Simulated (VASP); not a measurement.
# WS2 (P6_3/mmc) in VASP: notebook

Aim: see how the results for WS2 move with the level of theory and the settings. Levels: PBEsol, PBE. Tasks: single point, relaxation of cell and atoms.

Everything below comes from runs of VASP 6.6.1. Logs are shortened: lines on timing, memory, paths and dates and some standing lists are left out, and cuts for length are marked.

### 1 The cell of the first run

It takes space group P6_3/mmc (No. 194, hexagonal). Conventional cell: a = 3.146 Å, b = 3.146 Å, c = 12.694 Å, α = 90.00°, β = 90.00°, γ = 120.00°. W (site symmetry -6m2) has 6 S at 2.40 Å and 6 W at 3.15 Å within 3.2 Å. S (site symmetry 3m) has 3 W at 2.40 Å and 7 S at 3.14 to 3.15 Å within 3.2 Å.

### 2 Single point, PBEsol

The input, INCAR:

```
  PREC = Accurate
  ENCUT = 520
  EDIFF = 1E-6
  ISMEAR = -1
  SIGMA = 0.05
  LREAL = F
  LASPH = T
  NELM = 80
  ALGO = Normal
  ISIF = 2
  LWAVE = F
  LCHARG = F
  GGA = PS
  NBANDS = 35
```

The input, KPOINTS:

```
Automatic mesh
0
Gamma
  10 10 3
```

The input, POSCAR:

```
WS2
1.0
    3.1461901535      0.0000000000      0.0000000000
   -1.5730950767      2.7246805981      0.0000000000
    0.0000000000      0.0000000000     12.6939943459
W S
2 4
Direct
    0.6666666667      0.3333333333      0.7500000000
    0.3333333333      0.6666666667      0.2500000000
    0.6666666667      0.3333333333      0.3734926265
    0.3333333333      0.6666666667      0.8734926265
    0.6666666667      0.3333333333      0.1265073735
    0.3333333333      0.6666666667      0.6265073735
```

Potentials or basis: VASP PAW PBE potentials, release 64 (W_sv, S).

The run is started by

```bash
cat potpaw_PBE.64/W_sv/POTCAR potpaw_PBE.64/S/POTCAR > POTCAR
mpirun -np 1 vasp_std > vasp.out
```

OUTCAR:

```text
PREC = Accurate
   ENCUT = 520
   EDIFF = 1E-6
   ISMEAR = -1
   LREAL = F
   LASPH = T
   NELM = 80
   ISIF = 2
   GGA = PS

 ion  position               nearest neighbor table
   1  0.667  0.333  0.750-   4 2.40   6 2.40   4 2.40   6 2.40   4 2.40   6 2.40
   2  0.333  0.667  0.250-   3 2.40   5 2.40   3 2.40   5 2.40   3 2.40   5 2.40
   3  0.667  0.333  0.373-   2 2.40   2 2.40   2 2.40
   4  0.333  0.667  0.873-   1 2.40   1 2.40   1 2.40
   5  0.667  0.333  0.127-   2 2.40   2 2.40   2 2.40
   6  0.333  0.667  0.627-   1 2.40   1 2.40   1 2.40

  LATTYP: Found a hexagonal cell.
 ALAT       =     3.1461901535
 C/A-ratio  =     4.0347193674

  Lattice vectors:

 A1 = (   3.1461901535,   0.0000000000,   0.0000000000)
 A2 = (  -1.5730950767,   2.7246805981,   0.0000000000)
 A3 = (   0.0000000000,   0.0000000000,  12.6939943459)

Analysis of symmetry for initial positions (statically):
=====================================================================
 Subroutine PRICEL returns:
 Original cell was already a primitive cell.

 Routine SETGRP: Setting up the symmetry group for a
 hexagonal supercell.

 Subroutine GETGRP returns: Found 24 space group operations
 (whereof 12 operations were pure point group operations)
 out of a pool of 24 trial point group operations.

The static configuration has the point symmetry D_3d.
 The point group associated with its full space group is D_6h.

Analysis of symmetry for dynamics (positions and initial velocities):
=====================================================================
 Subroutine PRICEL returns:
 Original cell was already a primitive cell.

 Routine SETGRP: Setting up the symmetry group for a
 hexagonal supercell.

 Subroutine GETGRP returns: Found 24 space group operations
 (whereof 12 operations were pure point group operations)
 out of a pool of 24 trial point group operations.

The dynamic configuration has the point symmetry D_3d.
 The point group associated with its full space group is D_6h.

 Subroutine INISYM returns: Found 24 space group operations
 (whereof 12 operations are pure point group operations),
 and found     1 'primitive' translations

----------------------------------------------------------------------------------------

[... 99 lines left out ...]
   NELM   =     80;   NELMIN=  2; NELMDL= -5     # of ELM steps
   EDIFF  = 0.1E-05   stopping-criterion for ELM
   LREAL  =      F    real-space projection
   EDIFFG = 0.1E-04   stopping-criterion for IOM
   NSW    =      0    number of steps for IOM
   IBRION =     -1    ionic relax: 0-MD 1-quasi-New 2-CG
   NFREE  =      0    steps in history (QN), initial steepest desc. (CG)
   ISIF   =      2    stress and relaxation
   ISYM   =      2    0-nonsym 1-usesym 2-fastsym
   POTIM  = 0.5000    time-step for ionic-motion
   TEBEG  =    0.0;   TEEND  =   0.0 temperature during run
   PSTRESS=    0.0 pullay stress
   NELECT =      52.0000    total number of electrons
   NUPDOWN=      -1.0000    fix difference up-down
   EMIN   =  10.00;   EMAX   =-10.00  energy-range for DOS
   EFERMI =   0.00;   METHOD = LEGACY
   ISMEAR =    -1;   SIGMA  =   0.05  broadening in eV -4-tet -1-fermi 0-gaus
   EFERMI_NEDOS =   21; number of points for ismear=-14 and -15
   IALGO  =     38    algorithm
   IMIX   =      4    mixing-type and parameters
     AMIX     =   0.40;   BMIX     =  1.00
     AMIX_MAG =   1.60;   BMIX_MAG =  1.00
  volume/ion in A,a.u.               =      18.14       122.39
  Fermi-wavevector in a.u.,A,eV,Ry     =   1.279901  2.418662 22.288332  1.638146
  Thomas-Fermi vector in A             =   2.412360
   LORBIT       =      0    0 simple, 1 ext, 2 COOP (PROOUT), +10 PAW based schemes
   GGA     = PS    functional components
   LHFCALC =     F    Hartree Fock is set to
   AEXX    =    0.0000 exact exchange contribution
   IVDW    =     0    specifies the selected vdW correction
   LEPSILON=     F    determine dielectric tensor
   LRPA    =     F    only Hartree local field effects (RPA)
 non-spin polarized calculation
  energy-cutoff  :      520.00
  volume of cell :      108.82
 maximum number of plane-waves:      2957
 NGX is ok and might be reduce to    24
   NGX = 11   NGY = 11   NGZ = 47

 number of electron      51.9999990 magnetization

 Free energy of the ion-electron system (eV)
  ---------------------------------------------------
  ext. energy  EPLUGINS =         0.00000000
  ---------------------------------------------------
  free energy    TOTEN  =       -50.55429444 eV

  energy without entropy =      -50.55429422  energy(sigma->0) =      -50.55429433

 E-fermi :   7.5060     XC(G=0): -10.9429

 val. band max:        6.9674686139   @ k =   0.0000   0.0000   0.0000
 cond. band min:       8.1582302999   @ k =   0.2000   0.2000   0.0000
 fundamental gap:      1.1907616860
 Fermi energy:         7.5060321255

 k-point     1 :       0.0000    0.0000    0.0000
  band No.  band energies     occupation
      1     -67.4541      2.00000
      2     -67.4541      2.00000
      3     -31.7319      2.00000
      4     -31.7319      2.00000
      5     -31.5381      2.00000
      6     -31.5381      2.00000
[... 901 lines left out ...]
     34      11.1567      0.00000
     35      12.0344      0.00000

 [... further k-points ...]

------------------------ aborting loop because EDIFF is reached ----------------------------------------

  FORCE on cell =-STRESS in cart. coord.  units (eV):
  Direction    XX          YY          ZZ          XY          YZ          ZX
  --------------------------------------------------------------------------------------
  -------------------------------------------------------------------------------------
  Total        0.0696780      0.0696780      0.0936938      0.0000000      0.0000000      0.0000000
  in kB        1.0259058      1.0259058      1.3795032      0.0000000      0.0000000      0.0000000
  external PRESSURE =       1.1437716 kB  Pullay stress =       0.0000000 kB

 VOLUME and BASIS-vectors are now :
 -----------------------------------------------------------------------------
  energy-cutoff  :      520.00
  volume of cell :      108.82
      direct lattice vectors                 reciprocal lattice vectors
     3.146190154  0.000000000  0.000000000     0.317844743  0.183507748  0.000000000
    -1.573095077  2.724680598  0.000000000     0.000000000  0.367015496  0.000000000
     0.000000000  0.000000000 12.693994346     0.000000000  0.000000000  0.078777410

 POSITION                                       TOTAL-FORCE (eV/Angst)
 -----------------------------------------------------------------------------------
      1.57310      0.90823      9.52050         0.000000     -0.000000      0.000000
     -0.00000      1.81645      3.17350         0.000000      0.000000      0.000000
      1.57310      0.90823      4.74111        -0.000000      0.000000      0.019113
     -0.00000      1.81645     11.08811         0.000000      0.000000      0.019113
      1.57310      0.90823      1.60588        -0.000000     -0.000000     -0.019113
     -0.00000      1.81645      7.95288         0.000000     -0.000000     -0.019113
 -----------------------------------------------------------------------------------
    total drift:                               -0.000000      0.000000     -0.000000

  FREE ENERGIE OF THE ION-ELECTRON SYSTEM (eV)
  ---------------------------------------------------
  free  energy   TOTEN  =       -50.5542944384 eV

  energy  without entropy=      -50.5542942221  energy(sigma->0) =      -50.55429433
```

OSZICAR:

```text
N       E                     dE             d eps       ncg     rms          rms(c)
DAV:   1     0.510114961893E+03    0.51011E+03   -0.28558E+04  2160   0.149E+03
DAV:   2    -0.201044972100E+02   -0.53022E+03   -0.51187E+03  2287   0.408E+02
DAV:   3    -0.523366589902E+02   -0.32232E+02   -0.31711E+02  2453   0.963E+01
DAV:   4    -0.531082320089E+02   -0.77157E+00   -0.76842E+00  2381   0.156E+01
DAV:   5    -0.531239518867E+02   -0.15720E-01   -0.15715E-01  2385   0.237E+00    0.397E+01
DAV:   6    -0.509299176646E+02    0.21940E+01   -0.72337E+00  2206   0.182E+01    0.166E+01
DAV:   7    -0.506934104378E+02    0.23651E+00   -0.24046E+00  2130   0.784E+00    0.645E+00
DAV:   8    -0.505563240671E+02    0.13709E+00   -0.38023E-01  2227   0.420E+00    0.206E+00
DAV:   9    -0.505570892473E+02   -0.76518E-03   -0.48733E-02  2425   0.111E+00    0.113E+00
DAV:  10    -0.505548312594E+02    0.22580E-02   -0.25149E-02  2377   0.102E+00    0.438E-01
DAV:  11    -0.505542909227E+02    0.54034E-03   -0.42687E-03  2155   0.400E-01    0.168E-01
DAV:  12    -0.505542760441E+02    0.14879E-04   -0.17605E-04  2226   0.784E-02    0.582E-02
DAV:  13    -0.505542918198E+02   -0.15776E-04   -0.21210E-05  2258   0.268E-02    0.421E-02
DAV:  14    -0.505542952127E+02   -0.33929E-05   -0.16317E-05  2036   0.229E-02    0.275E-02
DAV:  15    -0.505542944384E+02    0.77430E-06   -0.31972E-06  1869   0.127E-02
   1 F= -.50554294E+02 E0= -.50554294E+02  d E =-.216288E-06
```

Run time: 48 s. Hardware: 1 thread of AMD EPYC 9R45 (Zen 5), shared host; peak memory 0.23 GiB.

What came out:

* Free energy: -50.5543 eV
* Pressure: 0.1 GPa
* Largest force: 0.019 eV/Å
* Band gap on the k mesh: 1.19 eV (least direct gap 2.20 eV)

Forces on the atoms (eV/Å):
```
W    0.000  0.000  0.000
W    0.000  0.000  0.000
S    0.000  0.000  0.019
S    0.000  0.000  0.019
S    0.000  0.000 -0.019
S    0.000  0.000 -0.019
```

Caveat: the PAW data sets were made with another functional, which shifts forces and pressure a little; spin-orbit coupling is left out, which moves the levels of the heavy elements; this functional lacks dispersion, which binds layers or chains, so the pressure and a relaxed spacing across them are unreliable. A k mesh can miss the band edges.

### 3 Relaxation of cell and atoms, PBEsol, target pressure 30 GPa, at which the enthalpy is minimised

This run uses another cell than the first one, of 18.24 Å³/atom.

The input, INCAR:

```
ALGO = Normal
EDIFF = 1E-6
EDIFFG = -0.01
ENCUT = 600
GGA = PS
IBRION = 2
ISIF = 3
ISMEAR = -1
LASPH = True
LCHARG = False
LREAL = False
LWAVE = False
NELM = 80
NSW = 60
PREC = Accurate
PSTRESS = 300.0
SIGMA = 0.05
```

The input, KPOINTS:

```
k-points
0
Gamma
  10 10 3
```

The input, POSCAR:

```
WS2
1.0
    3.1800000000      0.0000000000      0.0000000000
   -1.5900000000      2.7539607840      0.0000000000
    0.0000000000      0.0000000000     12.5000000000
W S
2 4
Direct
    0.6666666667      0.3333333333      0.7500000000
    0.3333333333      0.6666666667      0.2500000000
    0.6666666667      0.3333333333      0.3750000000
    0.3333333333      0.6666666667      0.8750000000
    0.6666666667      0.3333333333      0.1250000000
    0.3333333333      0.6666666667      0.6250000000
```

Potentials or basis: VASP PAW PBE potentials, release 64 (W_sv, S).

The run is started by

```bash
cat potpaw_PBE.64/W_sv/POTCAR potpaw_PBE.64/S/POTCAR > POTCAR
mpirun -np 1 vasp_std > vasp.out
```

Wall time 9.8 min (1 thread of AMD EPYC 9R45 (Zen 5), shared host); peak memory 0.31 GiB.

Results (log left out):

```
Free energy                                                : -48.9804 eV
Relaxed volume                                             : 13.84 Å³/atom
Relaxed cell                                               : a = 2.976 Å, b = 2.976 Å, c = 10.826 Å, α = 90.00°, β = 90.00°, γ = 120.00°
Space group after relaxing (to 0.1 Å)                      : P6_3/mmc (No. 194)
Energy change on relaxing (the run minimises the enthalpy) : +258.6 meV/atom
Ionic steps                                                : 16
Pressure after relaxing                                    : 30.1 GPa
Largest force after relaxing                               : 0.006 eV/Å
Band gap on the k mesh                                     : zero (bands 26 and 27 overlap by 0.05 eV)
```

Forces on the atoms (eV/Å):
```
W    0.000  0.000  0.000
W    0.000  0.000  0.000
S    0.000  0.000  0.006
S    0.000  0.000  0.006
S    0.000  0.000 -0.006
S    0.000  0.000 -0.006
```

Stress tensor (GPa, compression positive):
```
30.03  0.00  0.00
 0.00 30.03  0.00
 0.00  0.00 30.11
```

Step by step:
| step | energy change (eV) | largest force (eV/Å) | pressure (GPa) | volume (Å³) |
| --- | --- | --- | --- | --- |
| 1 | 0.0000 | 0.1344 | -2.56 | 109.47 |
| 2 | 29.1248 | 22.7006 | 321.54 | 60.60 |
| 3 | 0.6769 | 2.3789 | 22.43 | 96.85 |
| 4 | 0.9286 | 2.7987 | 27.01 | 95.23 |
| 5 | 1.0982 | 3.0573 | 29.84 | 94.27 |
| 6 | 1.3752 | 1.0929 | 30.65 | 87.56 |
| 7 | 1.7181 | 0.4740 | 31.68 | 85.42 |
| 8 | 1.5044 | 0.2580 | 27.98 | 83.43 |
| 9 | 1.5494 | 0.4035 | 27.79 | 83.12 |
| 10 | 2.0106 | 0.7788 | 39.77 | 80.99 |
| 11 | 1.6538 | 0.0824 | 31.07 | 82.50 |
| 12 | 1.5304 | 0.0133 | 29.64 | 83.14 |
| 13 | 1.5664 | 0.0344 | 30.03 | 82.94 |
| 14 | 1.5647 | 0.0335 | 30.02 | 82.95 |
| 15 | 1.5571 | 0.0102 | 30.04 | 82.99 |
| 16 | 1.5518 | 0.0057 | 30.06 | 83.02 |

Final structure:
```yaml
crystal:
  lattice:
    - [2.97578, 0.00000, 0.00000]
    - [-1.48789, 2.57710, 0.00000]
    - [0.00000, 0.00000, 10.82577]
  atoms:
    - { symbol: W, position: [0.66667, 0.33333, 0.75000] }
    - { symbol: W, position: [0.33333, 0.66667, 0.25000] }
    - { symbol: S, position: [0.66667, 0.33333, 0.39670] }
    - { symbol: S, position: [0.33333, 0.66667, 0.89670] }
    - { symbol: S, position: [0.66667, 0.33333, 0.10329] }
    - { symbol: S, position: [0.33333, 0.66667, 0.60330] }
```

Levels at points of the mesh, in eV from the Fermi level:
```csv
k point,band 22,band 23,band 24,band 25,band 26,band 27,band 28,band 29,band 30,band 31
"(0.00, 0.00, 0.00)",-2.57,-2.28,-2.28,-0.60,0.09,1.73,2.17,2.17,2.20,2.20
"(0.50, 0.00, 0.00)",-3.39,-2.72,-2.69,-2.17,-1.59,1.99,2.67,2.82,2.83,3.32
```

Caveat: the cell is relaxed towards a set pressure, so the run minimises the enthalpy, not the energy; the volume moved by over 15 % at a fixed basis, so the end points are rough; the PAW data sets were made with another functional, which shifts forces and pressure a little; spin-orbit coupling is left out, which moves the levels of the heavy elements.

### 4 Single point, PBE

This run uses another cell than the first one, of 21.79 Å³/atom.

The input, INCAR:

```
PREC = Accurate ; ENCUT = 520
EDIFF = 1E-7 ; ISMEAR = -1
SIGMA = 0.05 ; LREAL = F
LASPH = T ; NELM = 100
ALGO = Normal ; ISIF = 2
LWAVE = F ; LCHARG = F
GGA = PE ; NBANDS = 35
```

The input, KPOINTS:

```
regular mesh
0
Gamma
  10 10 3
```

The input, POSCAR:

```
WS2
1.0
    3.1877423038      0.0000000000      0.0000000000
   -1.5938711519      2.7606658158      0.0000000000
    0.0000000000      0.0000000000     14.8551595841
W S
2 4
Direct
    0.6666666667      0.3333333333      0.7500000000
    0.3333333333      0.6666666667      0.2500000000
    0.6666666667      0.3333333333      0.3557595536
    0.3333333333      0.6666666667      0.8557595536
    0.6666666667      0.3333333333      0.1442404464
    0.3333333333      0.6666666667      0.6442404464
```

The run is started by

```bash
cat potpaw_PBE.64/W_sv/POTCAR potpaw_PBE.64/S/POTCAR > POTCAR
mpirun -np 1 vasp_std > vasp.out
```

It took 64 s on 1 thread of Intel Xeon 6975P-C (Granite Rapids), shared host; peak memory 0.29 GiB.

It converged, with:

- Free energy: -47.3641 eV
- Pressure: 0.0 GPa
- Largest force: 0.003 eV/Å
- Band gap on the k mesh: 1.78 eV (least direct gap 2.14 eV)

Forces in eV/Å, atoms in the order of the input:
```
W    0.000  0.000  0.000
W    0.000  0.000  0.000
S    0.000  0.000  0.003
S    0.000  0.000  0.003
S    0.000  0.000 -0.003
S    0.000  0.000 -0.003
```

Levels at points of the mesh, in eV from the valence-band top:
| k point | band 22 | band 23 | band 24 | band 25 | band 26 | band 27 | band 28 | band 29 | band 30 | band 31 |
| --- | --- | --- | --- | --- | --- | --- | --- | --- | --- | --- |
| (0.00, 0.00, 0.00) | -1.79 | -1.79 | -1.79 | -0.41 | 0.00 | 2.70 | 2.70 | 2.70 | 2.70 | 2.84 |
| (0.50, 0.00, 0.00) | -2.31 | -1.46 | -1.44 | -1.11 | -1.09 | 2.66 | 2.66 | 3.08 | 3.14 | 3.75 |

Caveat: spin-orbit coupling is left out, which moves the levels of the heavy elements; this functional lacks dispersion, which binds layers or chains, so the pressure and a relaxed spacing across them are unreliable. A k mesh can miss the band edges.

### 5 Overview

| task | level | cell | cutoff (eV) | gap on the mesh (eV) | pressure (GPa) | largest force (eV/Å) |
| --- | --- | --- | --- | --- | --- | --- |
| single point | PBEsol | a = 3.146, b = 3.146, c = 12.694 Å, angles 90.0, 90.0, 120.0°, 6 atoms, atomic positions A | 520 | 1.19 | 0.1 | 0.02 |
| relaxation of cell and atoms | PBEsol | relaxed to 30 GPa from a = 3.180, b = 3.180, c = 12.500 Å, angles 90.0, 90.0, 120.0°, 6 atoms, atomic positions B | 600 | none | 30.1 | 0.01 |
| single point | PBE | a = 3.188, b = 3.188, c = 14.855 Å, angles 90.0, 90.0, 120.0°, 6 atoms, atomic positions C | 520 | 1.78 | 0.0 | - |

Alike in all rows: potentials or basis VASP PAW PBE potentials, release 64 (W_sv, S); no spin polarisation; k mesh 10 × 10 × 3; smearing fermi-dirac 0.05 eV.

Caveats: spin-orbit coupling is left out, which moves the levels of the heavy elements; the PAW data sets were made with another functional, which shifts forces and pressure a little (at least some runs); this functional lacks dispersion, which binds layers or chains, so the pressure and a relaxed spacing across them are unreliable (at least some runs); the cell is relaxed towards a set pressure, so the run minimises the enthalpy, not the energy (at least some runs); the volume moved by over 15 % at a fixed basis, so the end points are rough (at least some runs).

Total energies depend on the potentials used, so only differences within one code and one set of settings carry meaning.

The gap in the log of VASP goes by the Fermi energy; the results here count the filled bands.